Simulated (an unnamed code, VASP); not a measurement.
**Ge in VASP and in the unnamed code**

Contents of INCAR:

```
SYSTEM = Ge
PREC = Accurate
ENCUT = 520
EDIFF = 1E-6
ISMEAR = 0
SIGMA = 0.1
LREAL = .False.
LASPH = .True.
NELM = 60
ALGO = Normal
ISIF = 2
LWAVE = .False.
LCHARG = .False.
LDIPOL = .True.
IDIPOL = 3
DIPOL = 0.5 0.5 0.500
GGA = PE
IVDW = 12
NBANDS = 21
```

KPOINTS

```
Automatic mesh
0
Gamma
  12 12 1
  0 0 0
```

Contents of POSCAR:

```
Ge
1.0
    4.2240000000      0.0000000000      0.0000000000
   -2.1120000000      3.6580913056      0.0000000000
    0.0000000000      0.0000000000     28.0000000000
Ge
2
Direct
    0.3333333333      0.6666666667      0.5052321429
    0.6666666667      0.3333333333      0.4947678571
```

Input for the unnamed code:

```yaml
crystal:
  lattice:
    - [4.224, 0.0, 0.0]
    - [-2.112, 3.6580913056, 0.0]
    - [0.0, 0.0, 28.0]
  atoms:
    - { symbol: Ge, position: [0.3333333333, 0.6666666667, 0.5052321429] }
    - { symbol: Ge, position: [0.6666666667, 0.3333333333, 0.4947678571] }
  periodic: [true, true, false]
basis:
  ecutwfc: 420
kpoints:
  mp_grid: { grid: [12, 12, 1] }
hamiltonian:
  xc: pbe
  pseudopotentials: { kind: paw, paw: { folder: soft_1 } }
  dispersion: d3bj
scf:
  occupations: { method: gaussian, width: 0.1 }
output:
  forces: true
  stress: true
  eigenvalues: true
```

Alike in both runs: task single point; functional PBE; dispersion D3(BJ); k mesh 12 × 12 × 1; occupations gaussian, width 0.1 eV; no spin polarisation.

|  | VASP | unnamed code |
| --- | --- | --- |
| version | VASP 6.6.1 | unnamed code |
| potentials or method | VASP PAW PBE potentials, release 64 (Ge_d) | scalar-relativistic, plane waves, PAW |
| plane-wave cutoff (eV) | 520 | 420 |
| valence electrons in the cell | 28 | 28 |

The unnamed code gave:

```
gap on the k mesh at the Fermi level (eV) : none
rms of the force components (eV/Å)        : 0.279
```

Q: Which values does VASP return?

A: gap on the k mesh at the Fermi level (eV): none; rms of the force components (eV/Å): 0.276.

Atom by atom the forces differ by 0.003 eV/Å (rms over components). A gap of «none» marks a metal or a gap that the smearing closes.

Run times:

- unnamed code: 20 s of wall time on 1 thread of an Arm Neoverse N1, started by `dft run input.yaml --threads 1 --pin off --max-ram 3072MiB --backend cpu --events-out ev --progress --plain --runs-dir out`.

Each time is that of a single run on a shared host, so it is rough. A time includes anything else that the run computed. The unnamed code was a development build.
